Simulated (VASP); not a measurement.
A run of VASP 6.6.1 is set up as follows.

The input INCAR:

```
SYSTEM = NdGaO2
PREC     = Accurate       ! precision mode
ENCUT    = 600            ! plane-wave cutoff, eV
EDIFF    = 1E-6           ! SCF threshold, eV
ISMEAR   = 0              ! smearing method
SIGMA    = 0.1            ! smearing width, eV
LREAL    = .FALSE.        ! projectors in reciprocal space
LASPH    = .TRUE.         ! aspherical terms in the spheres
NELM     = 200            ! most SCF steps
ALGO     = Normal         ! electronic algorithm
ISIF     = 2              ! what is computed and relaxed
LWAVE    = .FALSE.        ! write WAVECAR
LCHARG   = .FALSE.        ! write CHGCAR
GGA      = PE             ! functional
NBANDS   = 28             ! bands
GGA_COMPAT= .FALSE.      
LMAXMIX  = 6              ! l up to which the mixer works
```

KPOINTS

```
regular mesh
0
G
  14 14 10
  0 0 0
```

The input POSCAR:

```
NdGaO2
1.0
    3.5872260769      0.0000000000      0.0000000000
    0.0000000000      3.5872260769      0.0000000000
    0.0000000000      0.0000000000      4.8477202344
Nd Ga O
1 1 2
Direct
    0.0000000000      0.0000000000      0.0000000000
    0.5000000000      0.5000000000      0.5000000000
    0.5000000000      0.5000000000      0.0000000000
    0.0000000000      0.0000000000      0.5000000000
```

Potentials or basis: VASP PAW PBE potentials, release 64 (Nd, Ga_d, O).

The run is started by

```sh
$ cat potpaw_PBE.64/Nd/POTCAR potpaw_PBE.64/Ga_d/POTCAR potpaw_PBE.64/O/POTCAR > POTCAR
$ mpirun -np 1 vasp_std > vasp.out
```

Estimate the band gap on the k mesh.

zero (an odd number of electrons rules out a gap without spin polarisation).

Predict the pressure.

-3.3 GPa.

Stress tensor (GPa, compression positive):
```
-2.40  0.00  0.00
 0.00 -2.40  0.00
 0.00  0.00 -5.23
```

Caveat: the cell stands under tension; spin-orbit coupling is left out, which moves the levels of the heavy elements; an odd number of electrons without spin polarisation forces a metal; a magnetic or distorted state may lie lower; the run has no spin polarisation; semilocal functionals describe open f shells poorly, which spoils levels, moments and volumes. With open d or f shells a metallic result of PBE can be an artefact of self-interaction; +U or a hybrid may open a gap.

Cost: the PBE single point behind this (4 atoms in its input) took 12 min of wall time on one MPI rank of Intel Xeon (Emerald Rapids). The host was shared, so the time is rough.
